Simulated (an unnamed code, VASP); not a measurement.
Two plane-wave programs on SnGe2

File INCAR:

```
  PREC = Accurate
  ENCUT = 600
  EDIFF = 1E-7
  ISMEAR = 0
  SIGMA = 0.1
  LREAL = F
  LASPH = T
  NELM = 80
  ALGO = Fast
  ISIF = 3
  LWAVE = F
  LCHARG = F
  GGA = PE
  IBRION = 2
  NSW = 100
  EDIFFG = -0.01
```

KPOINTS

```
regular mesh
0
Gamma
  12 12 4
```

POSCAR

```
SnGe2
1.0
    4.2982449571      0.0000000000      0.0000000000
   -2.1491224786      3.7223893246      0.0000000000
    0.0000000000      0.0000000000     10.5317560911
Sn Ge
2 4
Direct
    0.6666666667      0.3333333333      0.2084517497
    0.3333333333      0.6666666667      0.7915482503
    0.3333333333      0.6666666667      0.5353592436
    0.0000000000      0.0000000000      0.8820165398
    0.6666666667      0.3333333333      0.4646407564
    0.0000000000      0.0000000000      0.1179834602
```

Input for the unnamed code:

```yaml
crystal:
  lattice:
    - [4.2982449571, 0.0, 0.0]
    - [-2.1491224786, 3.7223893246, 0.0]
    - [0.0, 0.0, 10.5317560911]
  atoms:
    - { symbol: Sn, position: [0.6666666667, 0.3333333333, 0.2084517497] }
    - { symbol: Sn, position: [0.3333333333, 0.6666666667, 0.7915482503] }
    - { symbol: Ge, position: [0.3333333333, 0.6666666667, 0.5353592436] }
    - { symbol: Ge, position: [0.0, 0.0, 0.8820165398] }
    - { symbol: Ge, position: [0.6666666667, 0.3333333333, 0.4646407564] }
    - { symbol: Ge, position: [0.0, 0.0, 0.1179834602] }
basis:
  ecutwfc: 420
kpoints:
  mp_grid: { grid: [12, 12, 4] }
hamiltonian:
  xc: pbe
scf:
  occupations: { method: gaussian, width: 0.1 }
output:
  forces: true
  stress: true
  eigenvalues: true
  write_density: true
  write_potential: true
  elf: true
  volumetric_format: npy
relax:
  adjacent_minimum: "off"
  f_tol: 0.01
  max_steps: 80
  cell: { stress_tol: 0.05 }
```

Alike in both runs: task relaxation of cell and atoms; functional PBE; k mesh 12 × 12 × 4; occupations gaussian, width 0.1 eV; no spin polarisation.

|  | VASP | unnamed code |
| --- | --- | --- |
| version | VASP 6.6.1 | unnamed code |
| potentials or method | VASP PAW PBE potentials, release 64 (Sn_d, Ge_d) | scalar-relativistic, plane waves, PAW |
| plane-wave cutoff (eV) | 600 | 420 |
| valence electrons in the cell | 84 | 84 |

```csv
,VASP,unnamed code,unnamed code less VASP
"gap on the k mesh at the Fermi level, each at its own relaxed structure (eV)",none,none,-
relaxed volume (Å³/atom),28.05,28.06,+0.009
relaxed length of the cell vector where the two differ most in proportion (Å),4.292,4.293,+0.0010
```

A gap of «none» marks a metal or a gap that the smearing closes.

Cost of the runs:

- unnamed code: 102 s of wall time on 1 thread of an Intel Xeon Platinum 8488C (Sapphire Rapids), started by `dft run input.yaml --threads 1 --pin off --max-ram 2560MiB --backend cpu --events-out ev --progress --plain --runs-dir out`.

Each time is that of a single run on a shared host, so it is rough. The unnamed code's time covers its whole relaxation, of 4 steps. The unnamed code was a development build.
